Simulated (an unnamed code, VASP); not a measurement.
## One calculation of Ni, two programs

INCAR

```
PREC = Accurate
ENCUT = 600
EDIFF = 1E-7
ISMEAR = -1
SIGMA = 0.1
LREAL = False
LASPH = True
NELM = 60
ALGO = Normal
ISIF = 3
LWAVE = False
LCHARG = False
GGA = CA
IBRION = 2
NSW = 80
EDIFFG = -0.01
```

The input KPOINTS:

```
regular mesh
0
Gamma
  14 14 8
```

The input POSCAR:

```
Ni
1.0
    2.4917559660      0.0000000000      0.0000000000
   -1.2458779830      2.1579239666      0.0000000000
    0.0000000000      0.0000000000      4.0690374925
Ni
2
Direct
    0.3333333333      0.6666666667      0.2500000000
    0.6666666667      0.3333333333      0.7500000000
```

Input for the unnamed code:

```yaml
crystal:
  lattice:
    - [2.491755966, 0.0, 0.0]
    - [-1.245877983, 2.1579239666, 0.0]
    - [0.0, 0.0, 4.0690374925]
  atoms:
    - { symbol: Ni, position: [0.3333333333, 0.6666666667, 0.25] }
    - { symbol: Ni, position: [0.6666666667, 0.3333333333, 0.75] }
hamiltonian:
  xc: lda
  pseudopotentials:
    kind: paw
    paw:
      Ni: "pseudopotentials/Ni.paw"
basis:
  ecutwfc: 420
  fft_grid_basis: typed
kpoints:
  mp_grid: { grid: [14, 14, 8], shift: [0, 0, 0] }
magnetization:
  spin_polarized: false
scf:
  occupations: { method: fermi_dirac, width: 0.1 }
relax:
  max_steps: 60
  f_tol: 0.01
  cell: {}
```

Alike in both runs: task relaxation of cell and atoms; functional LDA; k mesh 14 × 14 × 8; occupations fermi-dirac, width 0.1 eV; no spin polarisation.

|  | VASP | unnamed code |
| --- | --- | --- |
| version | VASP 6.6.1 | unnamed code |
| potentials or method | VASP PAW LDA potentials, release 64 (Ni), cutoff 600 eV | plane waves (420 eV) with PAW, scalar-relativistic |
| valence electrons in the cell | 20 | 36 |

```tsv
	VASP	unnamed code	unnamed code less VASP
relaxed volume (Å³/atom)	10.04	10.04	+0.008
relaxed cell length with the largest relative difference (Å)	2.416	2.416	+0.0006
```

LDA's correlation is that of Perdew and Zunger in VASP and of Perdew and Wang (1992) in the unnamed code. VASP's potentials hold 20 valence electrons a cell and the unnamed code's 36, so a difference there can come from the potentials and not from the codes.

Time and hardware:

- unnamed code: 7 s of wall time on 2 threads of an Arm Neoverse V2.

Each time is that of a single run on a host shared with other jobs, which can slow it. The unnamed code's time covers its whole relaxation, of 6 steps. The unnamed code was a development build.
